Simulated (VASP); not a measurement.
Here is a VASP 6.6.1 calculation.

Contents of POSCAR:

```
HfO2
1.0
    3.5766926651      0.0000000000      0.0000000000
    0.0000000000      3.5766926651      0.0000000000
    0.0000000000      0.0000000000      5.4103133832
Hf O
2 4
Direct
    0.5000000000      0.5000000000      0.5000000000
    0.0000000000      0.0000000000      0.0000000000
    0.0000000000      0.5000000000      0.6845290728
    0.5000000000      0.0000000000      0.8154709272
    0.5000000000      0.0000000000      0.3154709272
    0.0000000000      0.5000000000      0.1845290728
```

The input INCAR.step1:

```
ALGO = Normal
EDIFF = 1E-4
ENCUT = 520
GGA = PE
ISMEAR = 0
LASPH = True
LCHARG = False
LREAL = False
LWAVE = True
NBANDS = 31
NELM = 80
PREC = Accurate
SIGMA = 0.01
```

INCAR.step2

```
ALGO = Normal
EDIFF = 1E-6
ENCUT = 520
ISIF = 2
ISMEAR = 0
ISTART = 1
LASPH = True
LCHARG = True
LELF = True
LMIXTAU = True
LREAL = False
LVHAR = True
LWAVE = False
METAGGA = R2SCAN
NBANDS = 31
NELM = 80
PREC = Accurate
SIGMA = 0.01
```

Contents of KPOINTS:

```
k-points
0
Gamma
  8 8 6
```

Potentials or basis: VASP PAW PBE potentials, release 64 (Hf_pv, O).

Launch:

```console
$ cat potpaw_PBE.64/Hf_pv/POTCAR potpaw_PBE.64/O/POTCAR > POTCAR
$ cp INCAR.step1 INCAR
$ mpirun -np 1 vasp_std > vasp.out
$ cp INCAR.step2 INCAR
$ mpirun -np 1 vasp_std > vasp.out
```

(1) Estimate the pressure.

(2) Predict the largest force.

(3) Predict the band gap on the k mesh.

Results:

(1) -8.1 GPa.

(2) 0.086 eV/Å.

(3) 5.29 eV (least direct gap 5.34 eV).

Caveat: the cell differs from its parent crystal (uniaxial z strain +4.0%); the stress differs along the axes, from -13 to -6 GPa; the PAW data sets were made with another functional, which shifts forces and pressure a little; spin-orbit coupling is left out, which moves the levels of the heavy elements.

Time and hardware: the r2SCAN single point behind this (6 atoms in its input) took 2.7 min on one MPI rank of Intel Xeon 6975P-C (Granite Rapids). The host was shared with other jobs.
